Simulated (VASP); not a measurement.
AlAs2Os2:

```xyz
5
Lattice="-1.9809 1.9809 5.1974 1.9809 -1.9809 5.1974 1.9809 1.9809 -5.1974" Properties=species:S:1:pos:R:3 pbc="T T T"
Al    0.0000    0.0000    0.0000
As    1.9809    0.0000    2.5987
As    0.0000    1.9809    2.5987
Os    0.0000    0.0000    6.5072
Os    0.0000    0.0000    3.8877
```

| Property | Result |
| --- | --- |
| Program | VASP 6.6.1 |
| Task | relaxation of cell and atoms |
| Functional | PBE |
| Potentials or basis | VASP PAW PBE potentials, release 64 (Al, As, Os) |
| Cutoff | 600 eV |
| k mesh | 6 × 6 × 6 |
| Occupations | gaussian, width 0.1 eV |
| Spin | no spin polarisation |

At the start: pressure 18.6 GPa; volume 16.32 Å³/atom.

**Question.** How do energy, volume and symmetry change on relaxing?

**Answer.** Over 13 steps the energy falls by 215.0 meV/atom and the volume is 17.07 Å³/atom (+4.6 %); space group I4/mmm (No. 139, to 0.1 Å) before and after.

The path:
| step | energy change (eV) | largest force (eV/Å) | pressure (GPa) | volume (Å³) |
| --- | --- | --- | --- | --- |
| 1 | 0.0000 | 2.6538 | 18.64 | 81.58 |
| 2 | 0.4814 | 0.1128 | -18.92 | 105.99 |
| 3 | -0.6091 | 0.4701 | -3.85 | 90.76 |
| 4 | -0.6129 | 0.5232 | -2.84 | 90.17 |
| 5 | -0.8656 | 0.6351 | -2.49 | 88.65 |
| 6 | -0.7628 | 0.2892 | 1.73 | 83.24 |
| 7 | -1.0559 | 0.4786 | -1.61 | 86.69 |
| 8 | -1.0624 | 0.3163 | -1.31 | 86.18 |
| 9 | -1.0625 | 0.3554 | -1.39 | 86.29 |
| 10 | -1.0644 | 0.0403 | 2.60 | 84.12 |
| 11 | -1.0731 | 0.1774 | 0.68 | 85.13 |
| 12 | -1.0731 | 0.2224 | -0.48 | 85.62 |
| 13 | -1.0750 | 0.0191 | 0.08 | 85.37 |

Final structure:
```xyz
5
Lattice="-1.9162 1.9162 5.8128 1.9162 -1.9162 5.8128 1.9162 1.9162 -5.8128" Properties=species:S:1:pos:R:3 pbc="T T T"
Al    0.0000    0.0000    0.0000
As    1.9162    0.0000    2.9064
As    0.0000    1.9162    2.9064
Os    0.0000    0.0000    7.1076
Os    0.0000    0.0000    4.5181
```

Run time: the PBE cell relaxation behind this (5 atoms in its input) took 23 min on one MPI rank of Intel Xeon Platinum 8259CL (Skylake/Cascade Lake). Command: `mpirun -np 1 vasp_std > vasp.out`. The host was shared with other jobs, which can slow a run.
